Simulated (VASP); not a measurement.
# Fe (P4/nmm) in VASP: a series of runs, part 2 of 2

VASP 6.6.1.

## 5. Single point, PBE, non-collinear spin, typed start

INCAR

```
SYSTEM = Fe
  PREC = Accurate
  ENCUT = 600
  EDIFF = 1E-6
  ISMEAR = -1
  SIGMA = 0.27211386245988
  LREAL = .FALSE.
  LASPH = .TRUE.
  NELM = 200
  ALGO = Normal
  ISIF = 2
  LWAVE = .FALSE.
  LCHARG = .FALSE.
  LNONCOLLINEAR = .TRUE.
  MAGMOM = 0 0 2 0.684 0 1.879
  LORBIT = 11
  LMAXMIX = 4
  GGA = PE
  NBANDS = 28
  GGA_COMPAT = .FALSE.
```

KPOINTS

```
regular mesh
0
G
  2 2 2
  0 0 0
```

POSCAR

```
Fe
1.0
    2.8660000000      0.0000000000      0.0000000000
    0.0000000000      2.8660000000      0.0000000000
    0.0000000000      0.0000000000      2.8660000000
Fe
2
Direct
    0.0069783671      0.0000000000      0.0000000000
    0.5200000000      0.5000000000      0.5000000000
```

Potentials or basis: VASP PAW PBE potentials, release 64 (Fe).

Started as:

```
$ cat potpaw_PBE.64/Fe/POTCAR > POTCAR
$ mpirun -np 1 vasp_ncl > vasp.out
```

OUTCAR:

```text
SYSTEM = Fe
   PREC = Accurate
   ENCUT = 600
   EDIFF = 1E-6
   ISMEAR = -1
   LREAL = .FALSE.
   LASPH = .TRUE.
   NELM = 200
   ISIF = 2
   LNONCOLLINEAR = .TRUE.
   LORBIT = 11
   GGA = PE

 ion  position               nearest neighbor table
   1  0.007  0.000  0.000-   2 2.46   2 2.46   2 2.46   2 2.46   2 2.50   2 2.50   2 2.50   2 2.50

   2  0.520  0.500  0.500-   1 2.46   1 2.46   1 2.46   1 2.46   1 2.50   1 2.50   1 2.50   1 2.50

  LATTYP: Found a simple cubic cell.
 ALAT       =     2.8660000000

  Lattice vectors:

 A1 = (   2.8660000000,   0.0000000000,   0.0000000000)
 A2 = (   0.0000000000,   2.8660000000,   0.0000000000)
 A3 = (   0.0000000000,   0.0000000000,   2.8660000000)

Analysis of symmetry for initial positions (statically):
=====================================================================
 Subroutine PRICEL returns:
 Original cell was already a primitive cell.

 Routine SETGRP: Setting up the symmetry group for a
 simple cubic supercell.

 Subroutine GETGRP returns: Found 16 space group operations
 (whereof  8 operations were pure point group operations)
 out of a pool of 48 trial point group operations.

The static configuration has the point symmetry C_4v.
 The point group associated with its full space group is D_4h.

[... 423 lines left out ...]

 VOLUME and BASIS-vectors are now :
 -----------------------------------------------------------------------------
  energy-cutoff  :      600.00
  volume of cell :       23.54
      direct lattice vectors                 reciprocal lattice vectors
     2.866000000  0.000000000  0.000000000     0.348918353  0.000000000  0.000000000
     0.000000000  2.866000000  0.000000000     0.000000000  0.348918353  0.000000000
     0.000000000  0.000000000  2.866000000     0.000000000  0.000000000  0.348918353

 POSITION                                       TOTAL-FORCE (eV/Angst)
 -----------------------------------------------------------------------------------
      0.02000      0.00000      0.00000         0.084229     -0.000001      0.000001
      1.49032      1.43300      1.43300        -0.084229      0.000001     -0.000001
 -----------------------------------------------------------------------------------
    total drift:                                0.000049     -0.000003      0.000001

  FREE ENERGIE OF THE ION-ELECTRON SYSTEM (eV)
  ---------------------------------------------------
  free  energy   TOTEN  =       -14.9788328805 eV

  energy  without entropy=      -13.9662401130  energy(sigma->0) =      -14.47253650

 total charge

# of ion       s       p       d       tot
------------------------------------------
    1        0.469   0.503   6.246   7.218
    2        0.469   0.503   6.246   7.218
--------------------------------------------------
tot          0.938   1.006  12.492  14.436

 magnetization (x)

# of ion       s       p       d       tot
------------------------------------------
    1        0.001   0.020   0.347   0.368
    2        0.002   0.020   0.388   0.410
--------------------------------------------------
tot          0.003   0.040   0.735   0.778

 magnetization (y)

# of ion       s       p       d       tot
------------------------------------------
    1       -0.000  -0.000  -0.000  -0.000
    2       -0.000  -0.000  -0.000  -0.000
--------------------------------------------------
tot         -0.000  -0.000  -0.000  -0.000

 magnetization (z)

# of ion       s       p       d       tot
------------------------------------------
    1        0.008   0.115   2.087   2.210
    2        0.008   0.115   2.080   2.203
--------------------------------------------------
tot          0.016   0.229   4.167   4.413
```

stdout:

```text
POSCAR found type information on POSCAR Fe
 POSCAR found :  1 types and       2 ions
 scaLAPACK will be used
 LDA part: xc-table for (Slater+PW92), standard interpolation
 POSCAR, INCAR and KPOINTS ok, starting setup
 FFT: planning ... GRIDC
 FFT: planning ... GRID_SOFT
 FFT: planning ... GRID
 WAVECAR not read
 entering main loop
```

Run time: 51 s. Hardware: 1 thread of AMD EPYC 7R13 (Zen 3), shared host; peak memory 0.17 GiB.

What came out:

- Free energy: -14.9788 eV
- Pressure: 8.8 GPa
- Largest force: 0.084 eV/Å
- Band gap on the k mesh: zero (bands 16 and 17 overlap by 0.43 eV)
- Net moment: 4.65 μB per cell
- Valence electrons inside the program's atomic spheres: Fe 7.22

Forces on the atoms (eV/Å):
```
Fe   0.084  0.000  0.000
Fe  -0.084  0.000  0.000
```

Stress tensor (GPa, compression positive):
```
8.60 0.00 0.00
0.00 8.93 0.00
0.00 0.00 8.92
```

Moments on the atoms (μB; x, y, z):
```
Fe  0.37 0.00 2.21
Fe  0.41 0.00 2.20
```

Caveat: the k points lie up to 1.10 Å⁻¹ apart, too coarse for converged energies, forces and pressures; so wide a smearing shifts energies and pressures.

## 6. Single point, PBE, non-collinear spin, typed start

INCAR

```
PREC = Accurate
ENCUT = 600
EDIFF = 1E-6
ISMEAR = -1
SIGMA = 0.27211386245988
LREAL = False
LASPH = True
NELM = 200
ALGO = Normal
ISIF = 2
LWAVE = False
LCHARG = True
LNONCOLLINEAR = True
MAGMOM = 0 0 2 0.347 0 1.97
LORBIT = 11
LMAXMIX = 4
GGA = PE
LVHAR = True
NBANDS = 28
GGA_COMPAT = False
```

KPOINTS

```
regular mesh
0
Gamma
  2 2 2
```

POSCAR is that of step 5.

Potentials or basis: VASP PAW PBE potentials, release 64 (Fe).

Started as:

```
$ cat potpaw_PBE.64/Fe/POTCAR > POTCAR
$ mpirun -np 1 vasp_ncl > vasp.out
```

OUTCAR:

```text
PREC = Accurate
   ENCUT = 600
   EDIFF = 1E-6
   ISMEAR = -1
   LREAL = False
   LASPH = True
   NELM = 200
   ISIF = 2
   LNONCOLLINEAR = True
   LORBIT = 11
   GGA = PE

 ion  position               nearest neighbor table
   1  0.007  0.000  0.000-   2 2.46   2 2.46   2 2.46   2 2.46   2 2.50   2 2.50   2 2.50   2 2.50

   2  0.520  0.500  0.500-   1 2.46   1 2.46   1 2.46   1 2.46   1 2.50   1 2.50   1 2.50   1 2.50

  LATTYP: Found a simple cubic cell.
 ALAT       =     2.8660000000

  Lattice vectors:

 A1 = (   2.8660000000,   0.0000000000,   0.0000000000)
 A2 = (   0.0000000000,   2.8660000000,   0.0000000000)
 A3 = (   0.0000000000,   0.0000000000,   2.8660000000)
[... 451 lines left out ...]
      0.02000      0.00000      0.00000         0.084261      0.000005     -0.000004
      1.49032      1.43300      1.43300        -0.084261     -0.000005      0.000004
 -----------------------------------------------------------------------------------
    total drift:                                0.000049     -0.000003     -0.000003

  FREE ENERGIE OF THE ION-ELECTRON SYSTEM (eV)
  ---------------------------------------------------
  free  energy   TOTEN  =       -14.9788321751 eV

  energy  without entropy=      -13.9663142625  energy(sigma->0) =      -14.47257322

 total charge

# of ion       s       p       d       tot
------------------------------------------
    1        0.469   0.503   6.246   7.218
    2        0.469   0.503   6.246   7.218
--------------------------------------------------
tot          0.938   1.007  12.492  14.436

 magnetization (x)

# of ion       s       p       d       tot
------------------------------------------
    1        0.001   0.010   0.183   0.194
    2        0.001   0.010   0.184   0.195
--------------------------------------------------
tot          0.001   0.020   0.368   0.390

 magnetization (y)

# of ion       s       p       d       tot
------------------------------------------
    1        0.000   0.000   0.000   0.000
    2        0.000   0.000   0.000   0.000
--------------------------------------------------
tot          0.000   0.000   0.000   0.000

 magnetization (z)

# of ion       s       p       d       tot
------------------------------------------
    1        0.008   0.116   2.108   2.232
    2        0.008   0.116   2.108   2.232
--------------------------------------------------
tot          0.016   0.233   4.216   4.465
```

OSZICAR:

```text
N       E                     dE             d eps       ncg     rms          rms(c)
[... 22 lines left out ...]
DAV:  23    -0.149788285892E+02   -0.22704E-05   -0.28177E-04   556   0.422E-01    0.101E-02
DAV:  24    -0.149788289384E+02   -0.34921E-06   -0.11098E-03   644   0.778E-01    0.730E-03
DAV:  25    -0.149788327210E+02   -0.37826E-05   -0.15667E-04   696   0.297E-01    0.653E-03
DAV:  26    -0.149788326444E+02    0.76599E-07   -0.23422E-05   608   0.101E-01    0.544E-03
DAV:  27    -0.149788323526E+02    0.29182E-06   -0.34813E-05   676   0.135E-01    0.271E-03
DAV:  28    -0.149788320410E+02    0.31159E-06   -0.60331E-05   748   0.178E-01    0.154E-03
DAV:  29    -0.149788321751E+02   -0.13410E-06   -0.59801E-06   516   0.434E-02
   1 F= -.14978832E+02 E0= -.14472573E+02  d E =-.101252E+01  mag=     0.4044     0.0001     4.6335
```

stdout:

```text
POSCAR found type information on POSCAR Fe
 POSCAR found :  1 types and       2 ions
 scaLAPACK will be used
 LDA part: xc-table for (Slater+PW92), standard interpolation
 POSCAR, INCAR and KPOINTS ok, starting setup
 FFT: planning ... GRIDC
 FFT: planning ... GRID_SOFT
 FFT: planning ... GRID
 WAVECAR not read
 entering main loop
```

It took 24 s on 1 thread of Intel Xeon 8481C, shared host; peak memory 0.2 GiB.

Results:

| Item | Value |
| --- | --- |
| Free energy | -14.9788 eV |
| Pressure | 8.7 GPa |
| Largest force | 0.084 eV/Å |
| Band gap on the k mesh | zero (bands 16 and 17 overlap by 0.43 eV) |
| Net moment | 4.65 μB per cell |
| Valence electrons inside the program's atomic spheres | Fe 7.22 |

Forces on the atoms (eV/Å):
```
Fe   0.084  0.000  0.000
Fe  -0.084  0.000  0.000
```

Moments on the atoms (μB; x, y, z):
```
Fe  0.19 0.00 2.23
Fe  0.20 0.00 2.23
```

Caveat: the k points lie up to 1.10 Å⁻¹ apart, too coarse for converged energies, forces and pressures; so wide a smearing shifts energies and pressures.
